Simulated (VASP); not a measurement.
# TlBr (Pm-3m) in VASP: a series of runs, part 2 of 2

VASP 6.6.1.

## Step 3: Single point, PBE

Input file INCAR:

```
SYSTEM = TlBr
ALGO = Normal
EDIFF = 1E-6
ENCUT = 500
GGA = PE
GGA_COMPAT = .FALSE.
ISIF = 2
ISMEAR = -1
LASPH = .TRUE.
LCHARG = .TRUE.
LELF = .TRUE.
LREAL = .FALSE.
LVHAR = .TRUE.
LWAVE = .FALSE.
NBANDS = 17
NELM = 120
PREC = Accurate
SIGMA = 0.1
```

Input file KPOINTS:

```
k-points
0
G
  8 8 8
  0 0 0
```

Input file POSCAR:

```
TlBr
1.0
    4.0007890000      0.0000000000      0.0000000000
    0.0000000000      4.0007890000      0.0000000000
    0.0000000000      0.0000000000      4.0007890000
Tl Br
1 1
Direct
    0.0000000000      0.0000000000      0.0000000000
    0.5000000000      0.5000000000      0.5000000000
```

Potentials or basis: VASP PAW PBE potentials, release 64 (Tl_d, Br).

The run is started by

```
cat potpaw_PBE.64/Tl_d/POTCAR potpaw_PBE.64/Br/POTCAR > POTCAR
mpirun -np 1 vasp_std > vasp.out
```

OUTCAR:

```text
SYSTEM = TlBr
   EDIFF = 1E-6
   ENCUT = 500
   GGA = PE
   ISIF = 2
   ISMEAR = -1
   LASPH = .TRUE.
   LREAL = .FALSE.
   NELM = 120
   PREC = Accurate

 ion  position               nearest neighbor table
   1  0.000  0.000  0.000-   2 3.46   2 3.46   2 3.46   2 3.46   2 3.46   2 3.46   2 3.46   2 3.46

   2  0.500  0.500  0.500-   1 3.46   1 3.46   1 3.46   1 3.46   1 3.46   1 3.46   1 3.46   1 3.46

  LATTYP: Found a simple cubic cell.
 ALAT       =     4.0007890000

  Lattice vectors:

 A1 = (   4.0007890000,   0.0000000000,   0.0000000000)
 A2 = (   0.0000000000,   4.0007890000,   0.0000000000)
 A3 = (   0.0000000000,   0.0000000000,   4.0007890000)

Analysis of symmetry for initial positions (statically):
=====================================================================
 Subroutine PRICEL returns:
 Original cell was already a primitive cell.

 Routine SETGRP: Setting up the symmetry group for a
 simple cubic supercell.

 Subroutine GETGRP returns: Found 48 space group operations
 (whereof 48 operations were pure point group operations)
 out of a pool of 48 trial point group operations.

The static configuration has the point symmetry O_h .

Analysis of symmetry for dynamics (positions and initial velocities):
=====================================================================
 Subroutine PRICEL returns:
 Original cell was already a primitive cell.

 Routine SETGRP: Setting up the symmetry group for a
 simple cubic supercell.

 Subroutine GETGRP returns: Found 48 space group operations
 (whereof 48 operations were pure point group operations)
 out of a pool of 48 trial point group operations.

The dynamic configuration has the point symmetry O_h .

 Subroutine INISYM returns: Found 48 space group operations
 (whereof 48 operations are pure point group operations),
 and found     1 'primitive' translations

----------------------------------------------------------------------------------------

                                     Primitive cell

  volume of cell :      64.0379

  direct lattice vectors                    reciprocal lattice vectors
     4.000789000  0.000000000  0.000000000     0.249950697  0.000000000  0.000000000
     0.000000000  4.000789000  0.000000000     0.000000000  0.249950697  0.000000000
     0.000000000  0.000000000  4.000789000     0.000000000  0.000000000  0.249950697

  length of vectors
     4.000789000  4.000789000  4.000789000     0.249950697  0.249950697  0.249950697

  position of ions in fractional coordinates (direct lattice)
     0.000000000  0.000000000  0.000000000
     0.500000000  0.500000000  0.500000000

  ion indices of the primitive-cell ions
   primitive index   ion index
                 1           1
                 2           2

----------------------------------------------------------------------------------------

 KPOINTS: k-points

Automatic generation of k-mesh.
 Grid dimensions read from file:
 generate k-points for:    8    8    8

 Generating k-lattice:

  Cartesian coordinates                     Fractional coordinates (reciprocal lattice)
     0.031243837  0.000000000  0.000000000     0.125000000  0.000000000  0.000000000
     0.000000000  0.031243837  0.000000000     0.000000000  0.125000000  0.000000000
     0.000000000  0.000000000  0.031243837     0.000000000  0.000000000  0.125000000

  Length of vectors
     0.031243837  0.031243837  0.031243837

  Shift w.r.t. Gamma in fractional coordinates (k-lattice)
     0.000000000  0.000000000  0.000000000

 Subroutine IBZKPT returns following result:
 ===========================================

 Found     35 irreducible k-points:

 Following reciprocal coordinates:
            Coordinates               Weight
  0.000000  0.000000  0.000000      1.000000
  0.125000  0.000000  0.000000      6.000000
  0.250000  0.000000  0.000000      6.000000
  0.375000  0.000000  0.000000      6.000000
  0.500000  0.000000  0.000000      3.000000
  0.125000  0.125000  0.000000     12.000000
[... 16 lines left out ...]
  0.375000  0.375000  0.125000     24.000000
  0.500000  0.375000  0.125000     24.000000
 [... further k-points ...]
   k-points           NKPTS =     35   k-points in BZ     NKDIM =     35   number of bands    NBANDS=     17
   number of dos      NEDOS =    301   number of ions     NIONS =      2
   total plane-waves  NPLWV =  27000
   dimension x,y,z NGX =    30 NGY =   30 NGZ =   30
   dimension x,y,z NGXF=    60 NGYF=   60 NGZF=   60
   ions per type =               1   1
   NGX,Y,Z   is equivalent  to a cutoff of  12.47, 12.47, 12.47 a.u.
   NGXF,Y,Z  is equivalent  to a cutoff of  24.93, 24.93, 24.93 a.u.
 SYSTEM =  TlBr
   PREC   = accura    normal or accurate (medium, high low for compatibility)
   ISTART =      0    job   : 0-new  1-cont  2-samecut
   ICHARG =      2    charge: 1-file 2-atom 10-const
   ISPIN  =      1    spin polarized calculation?
   LNONCOLLINEAR =      F non collinear calculations
   LSORBIT =      F    spin-orbit coupling
   LASPH  =      T    aspherical Exc in radial PAW
   ENCUT  =  500.0 eV  36.75 Ry    6.06 a.u.   7.29  7.29  7.29*2*pi/ulx,y,z
   NELM   =    120;   NELMIN=  2; NELMDL= -5     # of ELM steps
   EDIFF  = 0.1E-05   stopping-criterion for ELM
   LREAL  =      F    real-space projection
   EDIFFG = 0.1E-04   stopping-criterion for IOM
   NSW    =      0    number of steps for IOM
   IBRION =     -1    ionic relax: 0-MD 1-quasi-New 2-CG
   NFREE  =      0    steps in history (QN), initial steepest desc. (CG)
   ISIF   =      2    stress and relaxation
   ISYM   =      2    0-nonsym 1-usesym 2-fastsym
   POTIM  = 0.5000    time-step for ionic-motion
   TEBEG  =    0.0;   TEEND  =   0.0 temperature during run
   PSTRESS=    0.0 pullay stress
   NELECT =      20.0000    total number of electrons
   NUPDOWN=      -1.0000    fix difference up-down
   EMIN   =  10.00;   EMAX   =-10.00  energy-range for DOS
   EFERMI =   0.00;   METHOD = LEGACY
   ISMEAR =    -1;   SIGMA  =   0.10  broadening in eV -4-tet -1-fermi 0-gaus
   EFERMI_NEDOS =   21; number of points for ismear=-14 and -15
   IALGO  =     38    algorithm
   IMIX   =      4    mixing-type and parameters
     AMIX     =   0.40;   BMIX     =  1.00
     AMIX_MAG =   1.60;   BMIX_MAG =  1.00
  volume/ion in A,a.u.               =      32.02       216.07
  Fermi-wavevector in a.u.,A,eV,Ry     =   1.110723  2.098963 16.785590  1.233706
  Thomas-Fermi vector in A             =   2.247278
   LORBIT       =      0    0 simple, 1 ext, 2 COOP (PROOUT), +10 PAW based schemes
   GGA     = PE    functional components
   LHFCALC =     F    Hartree Fock is set to
   AEXX    =    0.0000 exact exchange contribution
   IVDW    =     0    specifies the selected vdW correction
   LEPSILON=     F    determine dielectric tensor
   LRPA    =     F    only Hartree local field effects (RPA)
 non-spin polarized calculation
  energy-cutoff  :      500.00
  volume of cell :       64.04
 maximum number of plane-waves:      1647
 NGX is ok and might be reduce to    30

 number of electron      20.0000006 magnetization

 Free energy of the ion-electron system (eV)
  ---------------------------------------------------
  ext. energy  EPLUGINS =         0.00000000
  ---------------------------------------------------
  free energy    TOTEN  =        -5.53916649 eV

  energy without entropy =       -5.53916267  energy(sigma->0) =       -5.53916458

 E-fermi :   3.2203     XC(G=0):  -8.8955

 val. band max:        2.2138848282   @ k =   0.5000   0.0000   0.0000
 cond. band min:       4.1168821082   @ k =   0.5000   0.0000   0.0000
 fundamental gap:      1.9029972800
 Fermi energy:         3.2203479774

 k-point     1 :       0.0000    0.0000    0.0000
  band No.  band energies     occupation
      1     -11.4274      2.00000
      2      -7.8581      2.00000
      3      -7.8581      2.00000
      4      -7.6894      2.00000
      5      -7.6894      2.00000
      6      -7.6894      2.00000
[... 9 lines left out ...]
     16      13.2310      0.00000
     17      15.6352      0.00000
[... 441 lines left out ...]
 k-point    24 :       0.5000    0.3750    0.1250
  band No.  band energies     occupation
      1     -11.0872      2.00000
      2      -7.7718      2.00000
      3      -7.7509      2.00000
      4      -7.7358      2.00000
      5      -7.7082      2.00000
      6      -7.6576      2.00000
[... 9 lines left out ...]
     16      13.1071      0.00000
     17      14.7627      0.00000

 [... further k-points ...]

------------------------ aborting loop because EDIFF is reached ----------------------------------------

  FORCE on cell =-STRESS in cart. coord.  units (eV):
  Direction    XX          YY          ZZ          XY          YZ          ZX
  --------------------------------------------------------------------------------------
  -------------------------------------------------------------------------------------
  Total        0.3231830      0.3231830      0.3231830      0.0000000      0.0000000     -0.0000000
  in kB        8.0857845      8.0857845      8.0857845      0.0000000      0.0000000     -0.0000000
  external PRESSURE =       8.0857845 kB  Pullay stress =       0.0000000 kB

 VOLUME and BASIS-vectors are now :
 -----------------------------------------------------------------------------
  energy-cutoff  :      500.00
  volume of cell :       64.04
      direct lattice vectors                 reciprocal lattice vectors
     4.000789000  0.000000000  0.000000000     0.249950697  0.000000000  0.000000000
     0.000000000  4.000789000  0.000000000     0.000000000  0.249950697  0.000000000
     0.000000000  0.000000000  4.000789000     0.000000000  0.000000000  0.249950697

 POSITION                                       TOTAL-FORCE (eV/Angst)
 -----------------------------------------------------------------------------------
      0.00000      0.00000      0.00000         0.000000      0.000000      0.000000
      2.00039      2.00039      2.00039         0.000000      0.000000      0.000000
 -----------------------------------------------------------------------------------
    total drift:                               -0.000000     -0.000000     -0.000000

  FREE ENERGIE OF THE ION-ELECTRON SYSTEM (eV)
  ---------------------------------------------------
  free  energy   TOTEN  =        -5.5391664888 eV

  energy  without entropy=       -5.5391626739  energy(sigma->0) =       -5.53916458
```

OSZICAR:

```text
N       E                     dE             d eps       ncg     rms          rms(c)
DAV:   1     0.969388201584E+02    0.96939E+02   -0.94933E+03  1198   0.989E+02
DAV:   2    -0.218417246440E+01   -0.99123E+02   -0.96375E+02  1515   0.219E+02
DAV:   3    -0.579627504280E+01   -0.36121E+01   -0.36032E+01  1437   0.371E+01
DAV:   4    -0.581596530905E+01   -0.19690E-01   -0.19688E-01  1481   0.323E+00
DAV:   5    -0.581616899976E+01   -0.20369E-03   -0.20369E-03  1476   0.316E-01    0.270E+00
DAV:   6    -0.556484707871E+01    0.25132E+00   -0.38427E-01  1273   0.302E+00    0.157E+00
DAV:   7    -0.553864581228E+01    0.26201E-01   -0.12586E-01  1314   0.152E+00    0.853E-01
DAV:   8    -0.553935790787E+01   -0.71210E-03   -0.17459E-02  1380   0.825E-01    0.171E-01
DAV:   9    -0.553903004451E+01    0.32786E-03   -0.13827E-03  1323   0.195E-01    0.775E-02
DAV:  10    -0.553916764115E+01   -0.13760E-03   -0.32300E-04  1292   0.884E-02    0.251E-02
DAV:  11    -0.553916595338E+01    0.16878E-05   -0.30856E-05  1442   0.358E-02    0.611E-03
DAV:  12    -0.553916648884E+01   -0.53546E-06   -0.25709E-06  1263   0.816E-03
   1 F= -.55391665E+01 E0= -.55391646E+01  d E =-.381490E-05
```

Wall time 20 s (1 thread of AMD EPYC 7R13 (Zen 3), shared host); peak memory 0.16 GiB.

What came out:

```
Free energy            : -5.5392 eV
Pressure               : 0.8 GPa
Band gap on the k mesh : 1.90 eV
```

Caveat: spin-orbit coupling is left out, which moves the levels of the heavy elements.

## Step 4: Single point, PBE, non-collinear spin, zero start, spin-orbit coupling

Input file INCAR:

```
SYSTEM = TlBr
ALGO = Normal
EDIFF = 1E-6
ENCUT = 500
GGA = PE
GGA_COMPAT = .FALSE.
ISIF = 2
ISMEAR = 1
LASPH = .TRUE.
LCHARG = .FALSE.
LNONCOLLINEAR = .TRUE.
LORBIT = 11
LORBMOM = .TRUE.
LREAL = .FALSE.
LSORBIT = .TRUE.
LWAVE = .FALSE.
MAGMOM = 0 0 0 0 0 0
NBANDS = 32
NELM = 200
PREC = Accurate
SIGMA = 0.15
```

Input file KPOINTS:

```
k-points
0
G
  5 5 5
  0 0 0
```

POSCAR is that of step 3.

The run is started by

```
cat potpaw_PBE.64/Tl_d/POTCAR potpaw_PBE.64/Br/POTCAR > POTCAR
mpirun -np 1 vasp_ncl > vasp.out
```

Wall time 33 s (1 thread of AMD EPYC 7R13 (Zen 3), shared host); peak memory 0.25 GiB.

The run converged. Its results:

```
Free energy                                           : -5.7521 eV
Pressure                                              : 0.7 GPa
Net moment                                            : 0.00 μB per cell
Valence electrons inside the program's atomic spheres : Tl 11.11; Br 4.84
```

Moments on the atoms (μB; x, y, z):
```
Tl  0.00 0.00 0.00
Br  0.00 0.00 0.00
```

## Step 5: The runs side by side

```csv
spin,k mesh,smearing,gap on the mesh (eV),pressure (GPa)
off,5 × 5 × 5,fermi-dirac 0.1 eV,2.63,0.8
off,8 × 8 × 8,fermi-dirac 0.1 eV,1.90,0.8
"non-collinear, zero start, SOC",5 × 5 × 5,methfessel-paxton 0.15 eV,-,0.7
```

Alike in all rows: task single point; level PBE; potentials or basis VASP PAW PBE potentials, release 64 (Tl_d, Br); cell as given; cutoff (eV) 500.

Caveats: spin-orbit coupling is left out, which moves the levels of the heavy elements (at least some runs); an odd mesh through Γ misses points on the zone boundary, where band edges can lie (at least some runs).

Total energies depend on the potentials used, so only differences within one code and one set of settings carry meaning.
